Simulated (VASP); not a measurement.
# CaAl15N15 (a cell with a defect) in VASP: further runs

The runs below take CaAl15N15 (a cell with a defect) through electric field gradients, with PBE.

All numbers are computed with VASP 6.6.1; they aren't measurements. Logs are shortened: lines on timing, memory, paths and dates and some standing lists are left out, and cuts for length are marked.

### Step 1. The cell of the first run

The cell holds a defect, 31 atoms: a = 6.260 Å, b = 6.260 Å, c = 10.035 Å, α = 90.00°, β = 90.00°, γ = 120.00°.

### Step 2. Electric field gradients, PBE, collinear spin

Input file INCAR:

```
  ALGO = Normal
  EDIFF = 1E-8
  ENCUT = 520
  GGA = PE
  ISIF = 2
  ISMEAR = 0
  ISPIN = 2
  LASPH = T
  LCHARG = F
  LEFG = T
  LORBIT = 11
  LREAL = Auto
  LWAVE = F
  MAGMOM = 0.01 0 0 0 0.04 0 0 0 0.04 0 0 0 0 0 0 0.07 0 0 0 0.01 0.01 0 0.01 0.01 0.02 0 0.01 0.03 0 0 0
  NBANDS = 90
  NELECT = 131.0
  NELM = 150
  NUPDOWN = 1.0
  PREC = Accurate
  SIGMA = 0.01
```

Input file KPOINTS:

```
Automatic mesh
0
Gamma
  1 1 1
  0.25 0.25 0.25
```

Input file POSCAR:

```
CaAl15N15
1.0
    6.2595139128      0.0000000578      0.0000000000
   -3.1297570064      5.4208980350      0.0000000000
    0.0000000000      0.0000000000     10.0348065929
Al Ca N
15 1 15
Direct
    0.3428415656      0.1567024437      0.2605454542
    0.3332856993      0.1677198313      0.7550366676
    0.1680270821      0.3315169382      1.0005749060
    0.3371061654      0.6668757929      0.2490853239
    0.1660881787      0.8394483947      0.4907952160
    0.3308841497      0.6679514978      0.7521388531
    0.1651688876      0.8319993257      1.0013832371
    0.8332773890      0.1628126190      0.2491074235
    0.6611057570      0.3339123686      0.4909895373
    0.8321824898      0.1693275661      0.7522046797
    0.6676042875      0.3342931691      1.0013530458
    0.8333266679      0.6656436250      0.2530293993
    0.6605003774      0.8396499006      0.4969670223
    0.8320553724      0.6691384974      0.7454373402
    0.6669470611      0.8323166249      0.9997746967
    0.1877604636      0.3127550354      0.4937800843
    0.1741790496      0.3266115724      0.1938753527
    0.3345801591      0.1650437702      0.9434367771
    0.1668608603      0.3331262303      0.7130964794
    0.3418836428      0.6989094261      0.4314354187
    0.1656224692      0.8256840921      0.1881010187
    0.3324843873      0.6697083817      0.9433938871
    0.1687637567      0.8375954726      0.6876332963
    0.8014462398      0.1581187173      0.4314452671
    0.6735713588      0.3332212945      0.1880433826
    0.8295380577      0.1664676055      0.9432522815
    0.6641581713      0.3329869797      0.6876578206
    0.8273553802      0.6722324453      0.4415407493
    0.6708797329      0.8290099026      0.1867378756
    0.8322231642      0.6674597488      0.9368572775
    0.6649586458      0.8350940605      0.6909079189
```

Potentials or basis: VASP PAW PBE potentials, release 64 (Al, Ca_sv, N).

Run with:

```bash
cat potpaw_PBE.64/Al/POTCAR potpaw_PBE.64/Ca_sv/POTCAR potpaw_PBE.64/N/POTCAR > POTCAR
mpirun -np 1 vasp_std > vasp.out
```

OUTCAR:

```text
EDIFF = 1E-8
   ENCUT = 520
   GGA = PE
   ISIF = 2
   ISMEAR = 0
   ISPIN = 2
   LASPH = T
   LORBIT = 11
   LREAL = Auto
   NELECT = 131.0
   NELM = 150
   NUPDOWN = 1.0
   PREC = Accurate

 ion  position               nearest neighbor table
   1  0.343  0.157  0.261-  25 1.94  21 1.94  17 1.95   5 2.88  16 2.88   9 2.89   4 3.05   8 3.05
                            12 3.13  12 3.13   7 3.14  11 3.14   8 3.21   4 3.21   3 3.22
   2  0.333  0.168  0.755-  19 1.85  18 1.89  23 1.91  27 1.92   3 3.04  16 3.06  11 3.06   7 3.07
                            10 3.12   6 3.12  14 3.13  14 3.13   6 3.14  10 3.14   9 3.19   5 3.19
   3  0.168  0.332  0.001-  18 1.89  22 1.92  26 1.92  17 1.94   2 3.04   8 3.08   4 3.09  10 3.09
                             6 3.09   7 3.12  11 3.12  15 3.13  15 3.13  11 3.14   7 3.14   1 3.22
   4  0.337  0.667  0.249-  20 1.84  21 1.89  29 1.91  17 1.93  13 3.04   1 3.05   5 3.06  15 3.08
                             7 3.09   3 3.09   8 3.11  12 3.11  16 3.12  12 3.15   8 3.15   1 3.21
   5  0.166  0.839  0.491-  20 1.82  28 1.90  23 1.98   1 2.88  16 2.90  12 2.99   4 3.06  13 3.09
                             9 3.10  14 3.13   9 3.16  13 3.17   2 3.19   6 3.19
   6  0.331  0.668  0.752-  19 1.86  23 1.91  31 1.91  22 1.92   7 3.07  15 3.08   3 3.09   2 3.12
                            10 3.12  13 3.12  14 3.13  14 3.13  10 3.14   2 3.14   5 3.19  16 3.24
   7  0.165  0.832  0.001-  21 1.87  22 1.88  18 1.90  30 1.92   2 3.07   6 3.07   4 3.09  12 3.10
                            11 3.11   3 3.12  15 3.12  14 3.14  15 3.14   3 3.14   1 3.14  11 3.14
   8  0.833  0.163  0.249-  24 1.84  25 1.89  29 1.91  17 1.93  13 3.04   1 3.05   9 3.06  15 3.08
                             3 3.08  11 3.09   4 3.11  12 3.11  16 3.12  12 3.15   4 3.15   1 3.21
   9  0.661  0.334  0.491-  24 1.82  28 1.90  27 1.97   1 2.89  16 2.90  12 2.99   8 3.06  13 3.09
                             5 3.10  14 3.13   5 3.16  13 3.17   2 3.19  10 3.19
  10  0.832  0.169  0.752-  19 1.86  27 1.91  31 1.91  26 1.92  11 3.07  15 3.08   3 3.09   2 3.12
                             6 3.12  13 3.12  14 3.13  14 3.13   6 3.14   2 3.14   9 3.19  16 3.24
  11  0.668  0.334  0.001-  25 1.87  26 1.88  18 1.90  30 1.92   2 3.06  10 3.07   8 3.09  12 3.10
                             7 3.11   3 3.12  15 3.12  15 3.14   3 3.14   1 3.14   7 3.14  14 3.14
  12  0.833  0.666  0.253-  29 1.89  28 1.89  21 1.92  25 1.92   9 2.99   5 2.99  13 3.09  11 3.10
                             7 3.10   4 3.11   8 3.11  15 3.12   1 3.13   1 3.13   8 3.15   4 3.15
  13  0.661  0.840  0.497-  24 1.85  20 1.85  28 1.90  31 1.95   8 3.04   4 3.04  12 3.09   9 3.09
                             5 3.09  14 3.11   6 3.12  10 3.12  16 3.14  16 3.14   5 3.17   9 3.17
  14  0.832  0.669  0.745-  31 1.89  27 1.91  23 1.92  30 1.92  13 3.11  15 3.11   6 3.13  10 3.13
                             2 3.13  10 3.13   2 3.13   5 3.13   9 3.13   6 3.13   7 3.14  11 3.14
  15  0.667  0.832  1.000-  29 1.88  30 1.90  26 1.90  22 1.90   4 3.08   8 3.08   6 3.08  10 3.08
                            14 3.11  12 3.12  11 3.12   7 3.12   3 3.13   3 3.13   7 3.14  11 3.14
  16  0.188  0.313  0.494-  20 2.20  24 2.20  19 2.21   1 2.88   5 2.90   9 2.90   2 3.06   4 3.12
                             8 3.12  13 3.14  13 3.14   6 3.24  10 3.24
  17  0.174  0.327  0.194-   4 1.93   8 1.93   3 1.94   1 1.95
  18  0.335  0.165  0.943-   2 1.89   3 1.89  11 1.90   7 1.90
  19  0.167  0.333  0.713-   2 1.85  10 1.86   6 1.86  16 2.21
  20  0.342  0.699  0.431-   5 1.82   4 1.84  13 1.85  16 2.20
  21  0.166  0.826  0.188-   7 1.87   4 1.89  12 1.92   1 1.94
  22  0.332  0.670  0.943-   7 1.88  15 1.90   6 1.92   3 1.92
  23  0.169  0.838  0.688-   6 1.91   2 1.91  14 1.92   5 1.98
  24  0.801  0.158  0.431-   9 1.82   8 1.84  13 1.85  16 2.20
  25  0.674  0.333  0.188-  11 1.87   8 1.89  12 1.92   1 1.94
  26  0.830  0.166  0.943-  11 1.88  15 1.90  10 1.92   3 1.92
  27  0.664  0.333  0.688-  10 1.91  14 1.91   2 1.92   9 1.97
  28  0.827  0.672  0.442-  12 1.89  13 1.90   9 1.90   5 1.90
  29  0.671  0.829  0.187-  15 1.88  12 1.89   4 1.91   8 1.91
  30  0.832  0.667  0.937-  15 1.90   7 1.92  11 1.92  14 1.92
  31  0.665  0.835  0.691-  14 1.89   6 1.91  10 1.91  13 1.95

  LATTYP: Found a hexagonal cell.
 ALAT       =     6.2595139128
 C/A-ratio  =     1.6031287306

  Lattice vectors:

 A1 = (   6.2595139128,   0.0000000578,   0.0000000000)
 A2 = (  -3.1297570064,   5.4208980350,   0.0000000000)
 A3 = (   0.0000000000,   0.0000000000,  10.0348065929)

Analysis of symmetry for initial positions (statically):
=====================================================================
 Subroutine PRICEL returns:
 Original cell was already a primitive cell.

 Routine SETGRP: Setting up the symmetry group for a
 hexagonal supercell.

 Subroutine GETGRP returns: Found  1 space group operations
 (whereof  1 operations were pure point group operations)
 out of a pool of 24 trial point group operations.

[... 702 lines left out ...]
     76      12.3179      0.00000
     77      12.4340      0.00000
 Fermi energy:         7.0971295623

 spin component 2

 k-point     1 :       0.2500    0.2500    0.2500
  band No.  band energies     occupation
      1     -30.9570      1.00000
      2     -12.4432      1.00000
      3     -12.3129      1.00000
      4     -12.2066      1.00000
      5      -8.8074      1.00000
      6      -8.2722      1.00000
[... 469 lines left out ...]
     76      12.3643      0.00000
     77      12.4874      0.00000
 [bands above 77 left out]

------------------------ aborting loop because EDIFF is reached ----------------------------------------

  FORCE on cell =-STRESS in cart. coord.  units (eV):
  Direction    XX          YY          ZZ          XY          YZ          ZX
  --------------------------------------------------------------------------------------
  -------------------------------------------------------------------------------------
  Total       18.4891857     18.4702898     21.5889283     -0.1960191      1.4862608     -2.4309292
  in kB       86.9976480     86.9087362    101.5829473     -0.9223339      6.9933417    -11.4383148
  external PRESSURE =      91.8297772 kB  Pullay stress =       0.0000000 kB

 VOLUME and BASIS-vectors are now :
 -----------------------------------------------------------------------------
  energy-cutoff  :      520.00
  volume of cell :      340.50
      direct lattice vectors                 reciprocal lattice vectors
     6.259513913  0.000000058  0.000000000     0.159756813  0.092235641  0.000000000
    -3.129757006  5.420898035  0.000000000    -0.000000002  0.184471279  0.000000000
     0.000000000  0.000000000 10.034806593     0.000000000  0.000000000  0.099653141

 POSITION                                       TOTAL-FORCE (eV/Angst)
 -----------------------------------------------------------------------------------
      1.65558      0.84947      2.61452        -0.017243     -0.014319     -0.000507
      1.56128      0.90919      7.57665         0.169095     -0.081587      0.039257
      0.01420      1.79712      0.00577        -0.106319      0.055793     -0.010254
      0.02296      3.61507      2.49952         0.165343     -0.079700      0.021826
     -1.58764      4.55056      4.92504         0.017828      0.003757      0.066550
     -0.01935      3.62090      7.54757         0.097826     -0.055080      0.022625
[... 23 lines left out ...]
      3.12033      3.61823      9.40118         0.173573     -0.105414     -0.019297
      1.54868      4.52696      6.93313        -0.161260      0.110612     -0.123372
 -----------------------------------------------------------------------------------
    total drift:                               -0.003323      0.001544      0.002186

  FREE ENERGIE OF THE ION-ELECTRON SYSTEM (eV)
  ---------------------------------------------------
  free  energy   TOTEN  =      -215.3470189621 eV

  energy  without entropy=     -215.3470189621  energy(sigma->0) =     -215.34701896

 Electric field gradients (V/A^2)
---------------------------------------------------------------------
 ion       V_xx      V_yy      V_zz      V_xy      V_xz      V_yz
---------------------------------------------------------------------
   1       2.508    -5.651     3.143    -7.177     2.450    -1.119
   2      -4.284     4.709    -0.425     8.164    -0.874     0.390
   3      -5.181    -2.261     7.442     2.849    -0.093     0.025
   4       4.724     6.624   -11.348     2.237     0.835    -3.807
   5     -22.135     5.759    16.376     9.623     5.985    -1.838
   6       5.162   -11.437     6.276     0.537    -0.261     0.791
[... 23 lines left out ...]
  30       3.539     4.760    -8.299     1.100     0.586    -0.611
  31       2.552     3.875    -6.427     1.282    -1.500     0.850
---------------------------------------------------------------------

 Electric field gradients after diagonalization (V/A^2)
 (convention: |V_zz| > |V_xx| > |V_yy|)
----------------------------------------------------------------------
 ion       V_xx      V_yy      V_zz     asymmetry (V_yy - V_xx)/ V_zz
----------------------------------------------------------------------
   1       8.126     1.706    -9.832       0.653
   2      -9.211    -0.323     9.534       0.932
   3      -6.923    -0.519     7.443       0.860
   4       8.505     3.711   -12.216       0.392
   5      17.300     8.757   -26.056       0.328
   6       6.359     5.132   -11.490       0.107
[... 23 lines left out ...]
  30       5.411     2.950    -8.362       0.294
  31       4.656     2.119    -6.775       0.375
----------------------------------------------------------------------

           NMR quadrupolar parameters

 Cq : quadrupolar parameter    Cq=e*Q*V_zz/h
 eta: asymmetry parameters     (V_yy - V_xx)/ V_zz
 Q  : nuclear electric quadrupole moment in mb (millibarn)
----------------------------------------------------------------------
 ion       Cq(MHz)       eta       Q (mb)
----------------------------------------------------------------------
   1      -0.024       0.653       1.000
   2       0.023       0.932       1.000
   3       0.018       0.860       1.000
   4      -0.030       0.392       1.000
   5      -0.063       0.328       1.000
   6      -0.028       0.107       1.000
[... 23 lines left out ...]
  30      -0.020       0.294       1.000
  31      -0.016       0.375       1.000
----------------------------------------------------------------------

 total charge

# of ion       s       p       d       tot
------------------------------------------
    1        0.386   0.398   0.000   0.784
    2        0.380   0.449   0.000   0.828
    3        0.372   0.419   0.000   0.791
    4        0.378   0.445   0.000   0.824
    5        0.401   0.430   0.000   0.831
    6        0.378   0.437   0.000   0.815
[... 23 lines left out ...]
   30        1.230   2.609   0.000   3.839
   31        1.230   2.607   0.000   3.838
--------------------------------------------------
tot         26.307  51.650   0.499  78.456

 magnetization (x)

# of ion       s       p       d       tot
------------------------------------------
    1       -0.001   0.008   0.000   0.006
    2       -0.000  -0.000   0.000  -0.000
    3        0.000   0.000   0.000   0.000
    4       -0.000   0.000   0.000   0.000
    5        0.031   0.035   0.000   0.066
    6        0.000   0.001   0.000   0.001
[... 23 lines left out ...]
   30        0.000   0.001   0.000   0.001
   31        0.000   0.001   0.000   0.001
--------------------------------------------------
tot          0.098   0.192   0.074   0.364
```

Run time: 12 min. Hardware: 1 thread of Intel Xeon 6975P-C (Granite Rapids), shared host; peak memory 0.7 GiB.

Results:

```yaml
Free_energy: -215.3470 eV
Largest_force: 0.372 eV/Å
Net_moment: 1.00 μB per cell
Site_moments: Al +0.01, -0.00, +0.00, +0.07 (each value once); Ca +0.09; N +0.00, -0.00, +0.01, +0.07 (each value once) μB
Largest_electric_field_gradient_by_atom: Al -9.8, +9.5, +7.4, -12.2, -26.1, -11.5, +5.3, -12.3, -26.0, -11.3, +7.3, +16.2, +6.0, -3.7 (each value once); Ca +20.5; N +12.3, -14.6, -34.1, -26.5, -11.2, -14.2, +9.0, +8.8, +5.0, -11.7, -8.4, -6.8 (each value once) V/Å²
Valence_electrons_inside_the_program's_atomic_spheres: Al 0.78, 0.83, 0.79, 0.82, 0.81 (each value once); Ca 8.48; N 3.81, 3.86, 3.88, 3.85, 3.82, 3.84 (each value once)
```

Forces on the atoms (eV/Å):
```
Al  -0.017 -0.014 -0.001
Al   0.169 -0.082  0.039
Al  -0.106  0.056 -0.010
Al   0.165 -0.080  0.022
Al   0.018  0.004  0.067
Al   0.098 -0.055  0.023
Al  -0.114  0.080  0.021
Al   0.179 -0.109  0.021
Al  -0.007 -0.012  0.080
Al   0.099 -0.065  0.005
Al  -0.119  0.059  0.008
Al   0.068 -0.025 -0.071
Al  -0.219  0.118  0.006
Al   0.140 -0.079  0.038
Al  -0.105  0.061  0.034
Ca  -0.294  0.167 -0.154
N   -0.187  0.061  0.062
N    0.185 -0.100  0.050
N   -0.192  0.131  0.020
N    0.254 -0.103  0.003
N   -0.102  0.121 -0.034
N    0.208 -0.090 -0.073
N   -0.194  0.062  0.058
N    0.218 -0.161  0.000
N   -0.157  0.068 -0.020
N    0.186 -0.088 -0.038
N   -0.183  0.059  0.081
N    0.160 -0.081 -0.039
N   -0.164  0.091 -0.058
N    0.174 -0.105 -0.019
N   -0.161  0.111 -0.123
```

Electric field gradients, principal values (V/Å²):
| atom | least | middle | greatest (by size) |
| --- | --- | --- | --- |
| 1 Al | 1.706 | 8.126 | -9.832 |
| 2 Al | -0.323 | -9.211 | 9.534 |
| 3 Al | -0.519 | -6.923 | 7.443 |
| 4 Al | 3.711 | 8.505 | -12.216 |
| 5 Al | 8.757 | 17.300 | -26.056 |
| 6 Al | 5.132 | 6.359 | -11.490 |
| 7 Al | -0.599 | -4.731 | 5.330 |
| 8 Al | 3.632 | 8.633 | -12.264 |
| 9 Al | 8.745 | 17.291 | -26.036 |
| 10 Al | 5.009 | 6.242 | -11.251 |
| 11 Al | -0.538 | -4.790 | 5.328 |
| 12 Al | -0.893 | -6.436 | 7.329 |
| 13 Al | -7.117 | -9.041 | 16.158 |
| 14 Al | -0.138 | -5.837 | 5.976 |
| 15 Al | 1.071 | 2.632 | -3.703 |
| 16 Ca | -6.235 | -14.307 | 20.542 |
| 17 N | -3.354 | -8.973 | 12.327 |
| 18 N | 5.430 | 9.123 | -14.553 |
| 19 N | 16.076 | 18.075 | -34.150 |
| 20 N | 10.276 | 16.180 | -26.456 |
| 21 N | 1.445 | 9.761 | -11.206 |
| 22 N | 5.963 | 8.196 | -14.159 |
| 23 N | -1.575 | -7.418 | 8.993 |
| 24 N | 10.391 | 16.109 | -26.500 |
| 25 N | 1.565 | 9.642 | -11.208 |
| 26 N | 5.851 | 8.391 | -14.242 |
| 27 N | -1.627 | -7.174 | 8.801 |
| 28 N | -0.417 | -4.567 | 4.984 |
| 29 N | 4.962 | 6.758 | -11.720 |
| 30 N | 2.950 | 5.411 | -8.362 |
| 31 N | 2.119 | 4.656 | -6.775 |

Caveat: the k points lie up to 0.58 Å⁻¹ apart; the cell carries a net charge on a neutralising background, which shifts energy and pressure; the cell is charged against a uniform background, so pressure and absolute levels hang on convention; without QUAD_EFG the Cq values of the log hold for a quadrupole moment of 1 mb, not for the nuclei; the total moment is fixed, so each spin has its own Fermi level and the state may be an excited one.

(Continued in part 2 of 2.)
